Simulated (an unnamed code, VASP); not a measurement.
# SnO: VASP beside the unnamed code

```xyz
4
Lattice="3.6790 0.0000 0.0000 0.0000 3.6790 0.0000 0.0000 0.0000 4.8415" Properties=species:S:1:pos:R:3 pbc="T T T"
Sn    0.0000    1.8395    1.1898
Sn    1.8395    0.0000    3.6517
O     0.0000    0.0000    0.0000
O     1.8395    1.8395    0.0000
```

Alike in both runs: task single point; functional LDA; k mesh 10 × 10 × 8; occupations gaussian, width 0.15 eV; no spin polarisation.

```csv
,VASP,unnamed code
version,VASP 6.6.1,unnamed code
potentials or method,"VASP PAW LDA potentials, release 64 (Sn_d, O)","scalar-relativistic, plane waves, PAW"
plane-wave cutoff (eV),520,520
valence electrons in the cell,40,40
```

|  | VASP | unnamed code | unnamed code less VASP |
| --- | --- | --- | --- |
| gap on the k mesh at the Fermi level (eV) | none | none | - |
| pressure (GPa) | 2.2 | 1.8 | -0.44 |
| traceless stress, the component that is largest in VASP (GPa) | -3.85 | -3.89 | -0.037 |
| rms of the force components (eV/Å) | 0.032 | 0.085 | +0.0538 |

LDA's correlation is that of Perdew and Zunger in VASP and of Perdew and Wang (1992) in the unnamed code. Atom by atom the forces differ by 0.054 eV/Å (rms over components). A gap of «none» marks a metal or a gap that the smearing closes.

Time and hardware:

|  | VASP | unnamed code |
| --- | --- | --- |
| wall time | not given | 5.9 s |
| run on | 1 core | 1 thread |
| processor | Intel Xeon 6975P-C (Granite Rapids) | Intel Xeon 6975P-C (Granite Rapids) |
| launch command | `mpirun -np 1 vasp_std > vasp.out` | `dft run input.yaml --threads 1 --pin off --max-ram 2048MiB --backend cpu --events-out ev --progress --plain --runs-dir out` |

Each run was timed once on a host shared with other jobs, which can slow it. A time includes anything else that the run computed. The unnamed code was a development build.
